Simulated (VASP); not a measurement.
Li2O:

```xyz
3
Lattice="0.0000 2.3269 2.3269 2.3269 0.0000 2.3269 2.3269 2.3269 0.0000" Properties=species:S:1:pos:R:3 pbc="T T T"
O     0.0000    0.0000    0.0000
Li    1.1634    1.1634    1.1634
Li    3.4903    3.4903    3.4903
```

- Program: VASP 6.6.1
- Task: relaxation of cell and atoms
- Functional: PBEsol
- Dispersion: D4
- Potentials or basis: VASP PAW PBE potentials, release 64 (O, Li_sv)
- Cutoff: 750 eV
- k mesh: 10 × 10 × 10
- Occupations: fermi-dirac, width 0.05 eV
- Spin: no spin polarisation

At the start: pressure -4.5 GPa; volume 8.40 Å³/atom.

Question: Where does the relaxation end?

Answer: Over 3 steps the energy falls by 6.9 meV/atom and the volume is 7.94 Å³/atom (-5.5 %); space group Fm-3m (No. 225, to 0.05 Å).

The path:
```
step  energy change (eV)  largest force (eV/Å)  pressure (GPa)  volume (Å³)
   1              0.0000                0.0000           -4.52        25.20
   2             -0.0174                0.0000           -1.93        24.34
   3             -0.0208                0.0000           -0.08        23.81
```

Final structure:
```
O Li
1.0
     0.00000    2.28346    2.28346
     2.28346    0.00000    2.28346
     2.28346    2.28346    0.00000
O Li
1 2
Cartesian
  0.0000 0.0000 0.0000
  1.1417 1.1417 1.1417
  3.4252 3.4252 3.4252
```

Caveat: the PAW data sets were made with another functional, which shifts forces and pressure a little.

The PBEsol+D4 cell relaxation behind this (3 atoms in its input) took 32 s (wall time) on one MPI rank of AMD EPYC 9R45 (Zen 5). Command: `mpirun -np 1 vasp_std > vasp.out`. The host was shared, so the time is rough.
